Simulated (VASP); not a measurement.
Input of a VASP 6.6.1 run:

File INCAR:

```
SYSTEM = MgI2
PREC = Accurate ; ENCUT = 600
EDIFF = 1E-7 ; ISMEAR = 0
SIGMA = 0.02 ; LREAL = .False.
LASPH = .True. ; NELM = 120
ALGO = Normal ; ISIF = 4
LWAVE = .False. ; LCHARG = .False.
GGA = PE ; IVDW = 12
IBRION = 2 ; NSW = 50
EDIFFG = -0.01 ; GGA_COMPAT = .False.
NELMIN = 4
```

File KPOINTS:

```
Automatic mesh
0
Gamma
  6 6 4
  0 0 0
```

The input POSCAR:

```
MgI2
1.0
    4.2188031519      0.0000000000      0.0000000000
   -2.1094015759      3.6535907032      0.0000000000
    0.0000000000      0.0000000000      7.1977030602
Mg I
1 2
Direct
    0.0000000000      0.0000000000      0.0000000000
    0.3333333333      0.6666666667      0.2358040019
    0.6666666667      0.3333333333      0.7641959981
```

Potentials or basis: VASP PAW PBE potentials, release 64 (Mg, I).

The run is started by

```sh
$ cat potpaw_PBE.64/Mg/POTCAR potpaw_PBE.64/I/POTCAR > POTCAR
$ mpirun -np 1 vasp_std > vasp.out
```

**Question.** What does it give for the band gap on the k mesh?

**Answer.** 3.59 eV (least direct gap 3.72 eV).

**Question.** Estimate the dispersion energy per atom.

**Answer.** -0.286 eV.

The path:
```
step  energy change (eV)  largest force (eV/Å)  pressure (GPa)  volume (Å³)
   1              0.0000                0.1867           -1.71       110.94
   2             -0.0031                0.1476           -1.60       110.94
   3             -0.0085                0.0276           -1.22       110.94
   4             -0.0089                0.0186           -1.08       110.94
   5             -0.0108                0.0114           -0.99       110.94
   6             -0.0116                0.0018           -0.88       110.94
```

Caveat: spin-orbit coupling is left out, which moves the levels of the heavy elements. A k mesh can miss the band edges.

The PBE+D3(BJ) cell relaxation behind this (3 atoms in its input) took 2.8 min of wall time on one MPI rank of Intel Xeon 8481C. The host was shared with other jobs, which can slow a run.
